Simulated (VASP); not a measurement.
Here is a VASP 6.6.1 calculation.

File INCAR:

```
PREC     = Accurate       # precision mode
ENCUT    = 600            # plane-wave cutoff, eV
EDIFF    = 1E-7           # SCF threshold, eV
ISMEAR   = -1             # smearing method
SIGMA    = 0.08           # smearing width, eV
LREAL    = F              # projectors in reciprocal space
LASPH    = T              # aspherical terms in the spheres
NELM     = 120            # most SCF steps
ALGO     = Normal         # electronic algorithm
ISIF     = 3              # what is computed and relaxed
LWAVE    = F              # write WAVECAR
LCHARG   = F              # write CHGCAR
GGA      = PE             # functional
IBRION   = 2              # ionic algorithm
NSW      = 32             # ionic steps
EDIFFG   = -0.005         # ionic threshold
PSTRESS  = 1100.0       
GGA_COMPAT= F            
NELMIN   = 4
```

Contents of KPOINTS:

```
Automatic mesh
0
Gamma
  17 17 17
```

The input POSCAR:

```
ZrN
1.0
    0.0000000000      2.1096091322      2.1096091322
    2.1096091322      0.0000000000      2.1096091322
    2.1096091322      2.1096091322      0.0000000000
Zr N
1 1
Direct
    0.0000000000      0.0000000000      0.0000000000
    0.5000000000      0.5000000000      0.5000000000
```

Potentials or basis: VASP PAW PBE potentials, release 64 (Zr_sv, N).

Run with:

```bash
$ cat potpaw_PBE.64/Zr_sv/POTCAR potpaw_PBE.64/N/POTCAR > POTCAR
$ mpirun -np 1 vasp_std > vasp.out
```

Task: What does it give for the relaxed volume?

Result: 9.40 Å³/atom.

Task: Predict the band gap on the k mesh.

Result: Zero (an odd number of electrons rules out a gap without spin polarisation).

Task: Predict the space group after relaxing (to 0.1 Å).

Result: Fm-3m (No. 225).

Final structure:
```xyz
2
Lattice="0.0000 2.1102 2.1102 2.1102 0.0000 2.1102 2.1102 2.1102 0.0000" Properties=species:S:1:pos:R:3 pbc="T T T"
Zr    0.0000    0.0000    0.0000
N     2.1102    2.1102    2.1102
```

Caveat: the cell is relaxed towards a set pressure, so the run minimises the enthalpy, not the energy; an odd number of electrons without spin polarisation forces a metal; a magnetic or distorted state may lie lower.

Cost: the PBE cell relaxation behind this (2 atoms in its input) needed 33 s of wall time on one MPI rank of Intel Xeon 6975P-C (Granite Rapids). The host was shared, so the time is rough.
